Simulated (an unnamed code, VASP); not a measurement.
## MgB3Pd3: VASP beside the unnamed code

Contents of INCAR:

```
ALGO     = Fast           # electronic algorithm
EDIFF    = 1E-6           # SCF threshold, eV
EDIFFG   = -0.01          # ionic threshold
ENCUT    = 600            # plane-wave cutoff, eV
GGA      = PE             # functional
IBRION   = 2              # ionic algorithm
ISIF     = 3              # what is computed and relaxed
ISMEAR   = 0              # smearing method
LASPH    = True           # aspherical terms in the spheres
LCHARG   = False          # write CHGCAR
LREAL    = False          # projectors in reciprocal space
LWAVE    = False          # write WAVECAR
NELM     = 80             # most SCF steps
NSW      = 100            # ionic steps
PREC     = Accurate       # precision mode
SIGMA    = 0.1            # smearing width, eV
```

KPOINTS

```
k-points
0
Gamma
  8 8 8
```

POSCAR

```
MgB3Pd3
1.0
    4.6502235685      0.0000000000      0.0000000000
    0.0000000000      4.6502235685      0.0000000000
    0.0000000000      0.0000000000      4.6502235685
Mg B Pd
1 3 3
Direct
    0.5000000000      0.5000000000      0.5000000000
    0.0000000000      0.5000000000      0.0000000000
    0.5000000000      0.0000000000      0.0000000000
    0.0000000000      0.0000000000      0.5000000000
    0.0000000000      0.5000000000      0.5000000000
    0.5000000000      0.5000000000      0.0000000000
    0.5000000000      0.0000000000      0.5000000000
```

Input for the unnamed code:

```yaml
crystal:
  lattice:
    - [4.6502235685, 0.0, 0.0]
    - [0.0, 4.6502235685, 0.0]
    - [0.0, 0.0, 4.6502235685]
  atoms:
    - { symbol: Mg, position: [0.5, 0.5, 0.5] }
    - { symbol: B, position: [0.0, 0.5, 0.0] }
    - { symbol: B, position: [0.5, 0.0, 0.0] }
    - { symbol: B, position: [0.0, 0.0, 0.5] }
    - { symbol: Pd, position: [0.0, 0.5, 0.5] }
    - { symbol: Pd, position: [0.5, 0.5, 0.0] }
    - { symbol: Pd, position: [0.5, 0.0, 0.5] }
basis:
  ecutwfc: 420
kpoints:
  mp_grid: { grid: [8, 8, 8] }
hamiltonian:
  xc: pbe
scf:
  occupations: { method: gaussian, width: 0.1 }
output:
  forces: true
  stress: true
  eigenvalues: true
relax:
  adjacent_minimum: "off"
  f_tol: 0.01
  max_steps: 80
  cell: { stress_tol: 0.05 }
```

Change from the starting cell: species swapped into the Ce3GaBr3 type (Pm-3m, No. 221).

Alike in both runs: task relaxation of cell and atoms; functional PBE; k mesh 8 × 8 × 8; occupations gaussian, width 0.1 eV; no spin polarisation.

```csv
,VASP,unnamed code
version,VASP 6.6.1,unnamed code
potentials or method,"VASP PAW PBE potentials, release 64 (Mg, B, Pd)","scalar-relativistic, plane waves, PAW"
plane-wave cutoff (eV),600,420
valence electrons in the cell,41,73
```

VASP gave:

| Quantity | Value |
| --- | --- |
| gap on the k mesh at the Fermi level, each at its own relaxed structure (eV) | none |
| relaxed volume (Å³/atom) | 14.33 |
| relaxed length of the cell vector where the two differ most in proportion (Å) | 4.646 |

**Question.** What did the unnamed code give for the same quantities?

**Answer.** gap on the k mesh at the Fermi level, each at its own relaxed structure (eV): none; relaxed volume (Å³/atom): 14.34; relaxed length of the cell vector where the two differ most in proportion (Å): 4.648.

A gap of «none» marks a metal or a gap that the smearing closes. VASP's potentials hold 41 valence electrons a cell and the unnamed code's 73, so a difference there can come from the potentials and not from the codes.

Run times:

|  | VASP | unnamed code |
| --- | --- | --- |
| wall time | not given | 16 s |
| run on | 1 core | 1 thread |
| processor | Intel Xeon Platinum 8559C (Emerald Rapids) | AMD EPYC 7B13 (Zen 3) |
| launch command | `mpirun -np 1 vasp_std > vasp.out` | `dft run input.yaml --threads 1 --pin off --max-ram 2048MiB --backend cpu --events-out ev --progress --plain --runs-dir out` |

Each run was timed once on a shared host, so it is rough. The unnamed code's time covers its whole relaxation, of 3 steps. The unnamed code was a development build.
